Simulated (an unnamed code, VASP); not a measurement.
Ti4HBr in VASP and in the unnamed code

Contents of INCAR:

```
SYSTEM = Ti4HBr
ALGO     = Normal         ! electronic algorithm
EDIFF    = 1E-7           ! SCF threshold, eV
EDIFFG   = -0.04          ! ionic threshold
ENCUT    = 600            ! plane-wave cutoff, eV
GGA      = PE             ! functional
IBRION   = 2              ! ionic algorithm
ISIF     = 3              ! what is computed and relaxed
ISMEAR   = 0              ! smearing method
ISPIN    = 2              ! spin polarisation
LASPH    = .TRUE.         ! aspherical terms in the spheres
LCHARG   = .FALSE.        ! write CHGCAR
LMAXMIX  = 4              ! l up to which the mixer works
LORBIT   = 11             ! projections on sites
LREAL    = .FALSE.        ! projectors in reciprocal space
LWAVE    = .FALSE.        ! write WAVECAR
MAGMOM   = 1 1 1 1 0 0    ! initial moments
NELM     = 150            ! most SCF steps
NSW      = 90             ! ionic steps
PREC     = Accurate       ! precision mode
SIGMA    = 0.1            ! smearing width, eV
```

Contents of KPOINTS:

```
k-points
0
G
  4 4 4
  0 0 0
```

POSCAR

```
Ti4HBr
1.0
    4.3780003700      0.0000000000      0.0000000000
    0.0000000000      4.3780003700      0.0000000000
    0.0000000000      0.0000000000      4.3780003700
Ti H Br
4 1 1
Direct
    0.1480000000      0.1480000000      0.1480000000
    0.1480000000      0.8520000000      0.8520000000
    0.8520000000      0.8520000000      0.1480000000
    0.8520000000      0.1480000000      0.8520000000
    0.0000000000      0.0000000000      0.0000000000
    0.5000000000      0.5000000000      0.5000000000
```

Input for the unnamed code:

```yaml
crystal:
  lattice:
    - [4.37800037, 0.0, 0.0]
    - [0.0, 4.37800037, 0.0]
    - [0.0, 0.0, 4.37800037]
  atoms:
    - { symbol: Ti, position: [0.148, 0.148, 0.148], spin: 1.0 }
    - { symbol: Ti, position: [0.148, 0.852, 0.852], spin: 1.0 }
    - { symbol: Ti, position: [0.852, 0.852, 0.148], spin: 1.0 }
    - { symbol: Ti, position: [0.852, 0.148, 0.852], spin: 1.0 }
    - { symbol: H, position: [0.0, 0.0, 0.0] }
    - { symbol: Br, position: [0.5, 0.5, 0.5] }
basis:
  ecutwfc: 420
kpoints:
  mp_grid: { grid: [4, 4, 4] }
hamiltonian:
  xc: pbe
scf:
  occupations: { method: gaussian, width: 0.1 }
  lower_state_search: "off"
output:
  forces: true
  stress: true
  eigenvalues: true
  populations: true
magnetization:
  spin_polarized: true
relax:
  adjacent_minimum: "off"
  f_tol: 0.04
  max_steps: 70
  cell: { stress_tol: 0.4 }
```

Change from the starting cell: species swapped into the H4BrN type (P-43m, No. 215).

Alike in both runs: task relaxation of cell and atoms; functional PBE; k mesh 4 × 4 × 4; occupations gaussian, width 0.1 eV; collinear spin.

|  | VASP | unnamed code |
| --- | --- | --- |
| version | VASP 6.6.1 | unnamed code |
| potentials or method | VASP PAW PBE potentials, release 64 (Ti_sv, H, Br) | scalar-relativistic, plane waves, PAW |
| plane-wave cutoff (eV) | 600 | 420 |
| valence electrons in the cell | 56 | 56 |

```csv
,VASP,unnamed code,unnamed code less VASP
"gap on the k mesh at the Fermi level, each at its own relaxed structure (eV)",none,none,-
net moment per atom (μB),0.00,0.00,0.000
relaxed volume (Å³/atom),18.70,18.62,-0.082
relaxed length of the cell vector where the two differ most in proportion (Å),4.824,4.816,-0.0071
```

A gap of «none» marks a metal or a gap that the smearing closes. The unnamed code's warnings: seeded moment not kept.

Noted on VASP's run: the volume moved by over 15 %.

Run times:

|  | VASP | unnamed code |
| --- | --- | --- |
| wall time | not given | 48 s |
| run on | 1 core | 1 thread |
| processor | virtual AMD Turin | Intel Xeon 6975P-C (Granite Rapids) |
| launch command | `mpirun -np 1 vasp_std > vasp.out` | `dft run input.yaml --threads 1 --pin off --max-ram 2560MiB --backend cpu --events-out ev --progress --plain --runs-dir out` |

Each run was timed once on a shared host, so it is rough. The unnamed code's time covers its whole relaxation, of 9 steps. The unnamed code was a development build.
